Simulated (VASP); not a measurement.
# Dy2Be3O (P-62m) in VASP: further runs, part 2 of 2

VASP 6.6.1.

## 3. Single point, PBE

INCAR

```
SYSTEM = Dy2Be3O
PREC     = Accurate       ! precision mode
ENCUT    = 600            ! plane-wave cutoff, eV
EDIFF    = 1E-6           ! SCF threshold, eV
ISMEAR   = 0              ! smearing method
SIGMA    = 0.1            ! smearing width, eV
LREAL    = .FALSE.        ! projectors in reciprocal space
LASPH    = .TRUE.         ! aspherical terms in the spheres
NELM     = 200            ! most SCF steps
ALGO     = Normal         ! electronic algorithm
ISIF     = 2              ! what is computed and relaxed
LWAVE    = .FALSE.        ! write WAVECAR
LCHARG   = .FALSE.        ! write CHGCAR
GGA      = PE             ! functional
NBANDS   = 24             ! bands
GGA_COMPAT= .FALSE.      
LMAXMIX  = 6              ! l up to which the mixer works
```

KPOINTS

```
regular mesh
0
G
  12 12 8
  0 0 0
```

POSCAR

```
Dy2Be3O
1.0
    4.5032341438      0.0000000000      0.0000000000
   -2.2516170719      3.8999151677      0.0000000000
    0.0000000000      0.0000000000      5.1728384554
Dy Be O
2 3 1
Direct
    0.3333333333      0.6666666667      0.0000000000
    0.6666666667      0.3333333333      0.0000000000
    0.5657501970      0.0000000000      0.5000000000
    0.0000000000      0.5657501970      0.5000000000
    0.4342498030      0.4342498030      0.5000000000
    0.0000000000      0.0000000000      0.0000000000
```

Potentials or basis: VASP PAW PBE potentials, release 64 (Dy_3, Be, O), 4f in core.

Started as:

```bash
> cat potpaw_PBE.64/Dy_3/POTCAR potpaw_PBE.64/Be/POTCAR potpaw_PBE.64/O/POTCAR > POTCAR
> mpirun -np 1 vasp_std > vasp.out
```

OUTCAR:

```text
SYSTEM = Dy2Be3O
   PREC = Accurate
   ENCUT = 600
   EDIFF = 1E-6
   ISMEAR = 0
   LREAL = .FALSE.
   LASPH = .TRUE.
   NELM = 200
   ISIF = 2
   GGA = PE

 ion  position               nearest neighbor table
   1  0.333  0.667  0.000-   2 2.60   2 2.60   6 2.60   6 2.60   6 2.60   2 2.60   4 2.91   4 2.91
                             3 2.91   3 2.91   5 2.91   5 2.91
   2  0.667  0.333  0.000-   1 2.60   1 2.60   6 2.60   6 2.60   6 2.60   1 2.60   3 2.91   3 2.91
                             4 2.91   4 2.91   5 2.91   5 2.91
   3  0.566  0.000  0.500-   4 2.31   5 2.31   5 2.31   4 2.31   2 2.91   2 2.91   1 2.91   1 2.91

   4  0.000  0.566  0.500-   3 2.31   3 2.31   5 2.31   5 2.31   1 2.91   1 2.91   2 2.91   2 2.91

   5  0.434  0.434  0.500-   3 2.31   3 2.31   4 2.31   4 2.31   1 2.91   1 2.91   2 2.91   2 2.91

   6  0.000  0.000  0.000-   1 2.60   2 2.60   1 2.60   2 2.60   2 2.60   1 2.60

  LATTYP: Found a hexagonal cell.
 ALAT       =     4.5032341438
 C/A-ratio  =     1.1486940919

  Lattice vectors:

 A1 = (   4.5032341438,   0.0000000000,   0.0000000000)
 A2 = (  -2.2516170719,   3.8999151677,   0.0000000000)
 A3 = (   0.0000000000,   0.0000000000,   5.1728384554)

Analysis of symmetry for initial positions (statically):
=====================================================================
 Subroutine PRICEL returns:
 Original cell was already a primitive cell.

 Routine SETGRP: Setting up the symmetry group for a
 hexagonal supercell.

 Subroutine GETGRP returns: Found 12 space group operations
 (whereof 12 operations were pure point group operations)
 out of a pool of 24 trial point group operations.

The static configuration has the point symmetry D_3h.

Analysis of symmetry for dynamics (positions and initial velocities):
=====================================================================
 Subroutine PRICEL returns:
 Original cell was already a primitive cell.

 Routine SETGRP: Setting up the symmetry group for a
 hexagonal supercell.

 Subroutine GETGRP returns: Found 12 space group operations
 (whereof 12 operations were pure point group operations)
[... 134 lines left out ...]
   LORBIT       =      0    0 simple, 1 ext, 2 COOP (PROOUT), +10 PAW based schemes
   GGA     = PE    functional components
   LHFCALC =     F    Hartree Fock is set to
   AEXX    =    0.0000 exact exchange contribution
   IVDW    =     0    specifies the selected vdW correction
   LEPSILON=     F    determine dielectric tensor
   LRPA    =     F    only Hartree local field effects (RPA)
 non-spin polarized calculation
 Gauss-broadening in eV      SIGMA  =   0.10
  energy-cutoff  :      600.00
  volume of cell :       90.85
 maximum number of plane-waves:      3075
 NGX is ok and might be reduce to    36
   NGX = 17   NGY = 17   NGZ = 21

 number of electron      30.0000000 magnetization

 Free energy of the ion-electron system (eV)
  ---------------------------------------------------
  ext. energy  EPLUGINS =         0.00000000
  ---------------------------------------------------
  free energy    TOTEN  =       -23.26627864 eV

  energy without entropy =      -23.24798780  energy(sigma->0) =      -23.25713322

 E-fermi :   3.8167     XC(G=0): -10.3167

 val. band max:        3.8112770356   @ k =   0.3333   0.3333   0.0000
 cond. band min:       3.8252336524   @ k =   0.4167   0.0833   0.1250
 fundamental gap:      0.0139566168
 Fermi energy:         3.8166558597

 k-point     1 :       0.0000    0.0000    0.0000
  band No.  band energies     occupation
      1     -21.0923      2.00000
      2     -21.0923      2.00000
      3     -19.4798      2.00000
      4     -18.5095      2.00000
      5     -18.4783      2.00000
      6     -18.4783      2.00000
[... 637 lines left out ...]
     23       9.0662      0.00000
     24       9.9497      0.00000

 [... further k-points ...]

------------------------ aborting loop because EDIFF is reached ----------------------------------------

  FORCE on cell =-STRESS in cart. coord.  units (eV):
  Direction    XX          YY          ZZ          XY          YZ          ZX
  --------------------------------------------------------------------------------------
  -------------------------------------------------------------------------------------
  Total        0.3825596      0.3825596      0.1526675      0.0000000      0.0000000      0.0000000
  in kB        6.7468510      6.7468510      2.6924561      0.0000000      0.0000000      0.0000000
  external PRESSURE =       5.3953860 kB  Pullay stress =       0.0000000 kB

 VOLUME and BASIS-vectors are now :
 -----------------------------------------------------------------------------
  energy-cutoff  :      600.00
  volume of cell :       90.85
      direct lattice vectors                 reciprocal lattice vectors
     4.503234144  0.000000000  0.000000000     0.222062626  0.128207917  0.000000000
    -2.251617072  3.899915168  0.000000000     0.000000000  0.256415834  0.000000000
     0.000000000  0.000000000  5.172838455     0.000000000  0.000000000  0.193317462

 POSITION                                       TOTAL-FORCE (eV/Angst)
 -----------------------------------------------------------------------------------
     -0.00000      2.59994      0.00000        -0.000000      0.000000      0.000000
      2.25162      1.29997      0.00000         0.000000     -0.000000      0.000000
      2.54771      0.00000      2.58642         0.002898      0.000000     -0.000000
     -1.27385      2.20638      2.58642        -0.001449      0.002509      0.000000
      0.97776      1.69354      2.58642        -0.001449     -0.002509     -0.000000
      0.00000      0.00000      0.00000         0.000000     -0.000000      0.000000
 -----------------------------------------------------------------------------------
    total drift:                                0.000000      0.000000      0.000000

  FREE ENERGIE OF THE ION-ELECTRON SYSTEM (eV)
  ---------------------------------------------------
  free  energy   TOTEN  =       -23.2662786379 eV

  energy  without entropy=      -23.2479877989  energy(sigma->0) =      -23.25713322
```

It took 3.5 min on 1 thread of Intel Xeon Platinum 8559C (Emerald Rapids), shared host; peak memory 0.39 GiB.

Results:

* Free energy: -23.2663 eV
* Pressure: 0.5 GPa
* Band gap on the k mesh: zero (bands 15 and 16 overlap by 0.89 eV)

Forces on the atoms (eV/Å):
```
Dy   0.000  0.000  0.000
Dy   0.000  0.000  0.000
Be   0.003  0.000  0.000
Be  -0.001  0.003  0.000
Be  -0.001 -0.003  0.000
O    0.000  0.000  0.000
```

Caveat: spin-orbit coupling is left out, which moves the levels of the heavy elements; the 4f electrons are frozen in the core, so they carry no moment and show no levels; the run has no spin polarisation. Spin polarisation is off, so any magnetic state and its effect on volume and gap are missing.

## 4. Relaxation of cell and atoms, PBE

INCAR

```
SYSTEM = Dy2Be3O
  PREC = Accurate
  ENCUT = 600
  EDIFF = 1E-7
  ISMEAR = 0
  SIGMA = 0.1
  LREAL = .False.
  LASPH = .True.
  NELM = 200
  ALGO = Normal
  ISIF = 3
  LWAVE = .False.
  LCHARG = .False.
  GGA = PE
  IBRION = 2
  NSW = 100
  EDIFFG = -0.01
  GGA_COMPAT = .False.
  NELMIN = 4
  LMAXMIX = 6
```

KPOINTS

```
Automatic mesh
0
Gamma
  12 12 8
  0 0 0
```

POSCAR

```
Dy2Be3O
1.0
    4.4998517126      0.0000000000      0.0000000000
   -2.2499258563      3.8969858964      0.0000000000
    0.0000000000      0.0000000000      5.1894742523
Dy Be O
2 3 1
Direct
    0.3333333333      0.6666666667      0.0000000000
    0.6666666667      0.3333333333      0.0000000000
    0.5665569067      0.0000000000      0.5000000000
    0.0000000000      0.5665569067      0.5000000000
    0.4334430933      0.4334430933      0.5000000000
    0.0000000000      0.0000000000      0.0000000000
```

Started as:

```bash
> cat potpaw_PBE.64/Dy_3/POTCAR potpaw_PBE.64/Be/POTCAR potpaw_PBE.64/O/POTCAR > POTCAR
> mpirun -np 1 vasp_std > vasp.out
```

It took 13 min on 1 thread of Intel Xeon Platinum 8559C (Emerald Rapids), shared host; peak memory 0.38 GiB.

The run converged. Its results:

| Quantity | Value |
| --- | --- |
| Free energy | -23.2678 eV |
| Relaxed volume | 15.25 Å³/atom |
| Relaxed cell | a = 4.519 Å, b = 4.519 Å, c = 5.174 Å, α = 90.00°, β = 90.00°, γ = 120.00° |
| Space group after relaxing (to 0.1 Å) | P-62m (No. 189) |
| Energy gained by relaxing | 0.3 meV/atom |
| Ionic steps | 11 |
| Pressure after relaxing | 0.0 GPa |
| Largest force after relaxing | 0.008 eV/Å |
| Band gap on the k mesh | zero (bands 15 and 16 overlap by 0.89 eV) |

Forces on the atoms (eV/Å):
```
Dy   0.000  0.000  0.000
Dy   0.000  0.000  0.000
Be  -0.008  0.000  0.000
Be   0.004 -0.007  0.000
Be   0.004  0.007  0.000
O    0.000  0.000  0.000
```

Step by step:
```tsv
step	energy change (eV)	largest force (eV/Å)	pressure (GPa)	volume (Å³)
1	0.0000	0.0010	0.39	91.00
2	-0.0015	0.0119	-0.02	91.49
3	-0.0015	0.0144	-0.11	91.59
4	-0.0016	0.0132	-0.03	91.50
5	-0.0016	0.0126	0.00	91.45
6	-0.0016	0.0125	0.01	91.44
7	-0.0016	0.0124	0.02	91.43
8	-0.0016	0.0125	0.02	91.44
9	-0.0017	0.0120	0.01	91.45
10	-0.0018	0.0105	0.02	91.47
11	-0.0019	0.0078	0.02	91.52
```

Final structure:
```
CELL_PARAMETERS angstrom
4.51911 0.00000 0.00000
-2.25956 3.91367 0.00000
0.00000 0.00000 5.17448
ATOMIC_POSITIONS crystal
Dy 0.33333 0.66667 0.00000
Dy 0.66667 0.33333 0.00000
Be 0.56441 0.00000 0.50000
Be 0.00000 0.56441 0.50000
Be 0.43559 0.43559 0.50000
O 0.00000 0.00000 0.00000
```

Levels at points of the mesh, in eV from the Fermi level:
```
           k point  band 13  band 14  band 15  band 16  band 17  band 18
(0.00, 0.00, 0.00)    -0.25    -0.25     0.41     0.90     1.33     1.33
(0.50, 0.00, 0.00)    -1.08    -0.99    -0.03     0.17     0.45     0.87
(0.00, 0.00, 0.50)    -0.99    -0.66    -0.66     0.86     0.86     1.10
(0.50, 0.00, 0.50)    -1.83    -1.18    -0.51     0.14     0.22     1.62
```

Caveat: spin-orbit coupling is left out, which moves the levels of the heavy elements; the 4f electrons are frozen in the core, so they carry no moment and show no levels; the run has no spin polarisation. Spin polarisation is off, so any magnetic state and its effect on volume and gap are missing.

## 5. The runs side by side

```tsv
task	cell	k mesh	gap on the mesh (eV)	pressure (GPa)	largest force (eV/Å)
single point	a = 4.500, b = 4.500, c = 5.189 Å, angles 90.0, 90.0, 120.0°, 6 atoms, atomic positions A	6 × 6 × 4	none	0.6	0.01
single point	a = 4.503, b = 4.503, c = 5.173 Å, angles 90.0, 90.0, 120.0°, 6 atoms, atomic positions B	12 × 12 × 8	none	0.5	-
relaxation of cell and atoms	relaxed from a = 4.500, b = 4.500, c = 5.189 Å, angles 90.0, 90.0, 120.0°, 6 atoms, atomic positions A	12 × 12 × 8	none	0.0	0.01
```

Alike in all rows: level PBE; potentials or basis VASP PAW PBE potentials, release 64 (Dy_3, Be, O), 4f in core; no spin polarisation; cutoff (eV) 600; smearing gaussian 0.1 eV.

Caveats: spin-orbit coupling is left out, which moves the levels of the heavy elements; the 4f electrons are frozen in the core, so they carry no moment and show no levels; the run has no spin polarisation.

Absolute energies hang on the potentials; compare differences alone.

The gap in the log of VASP goes by the Fermi energy; the results here count the filled bands.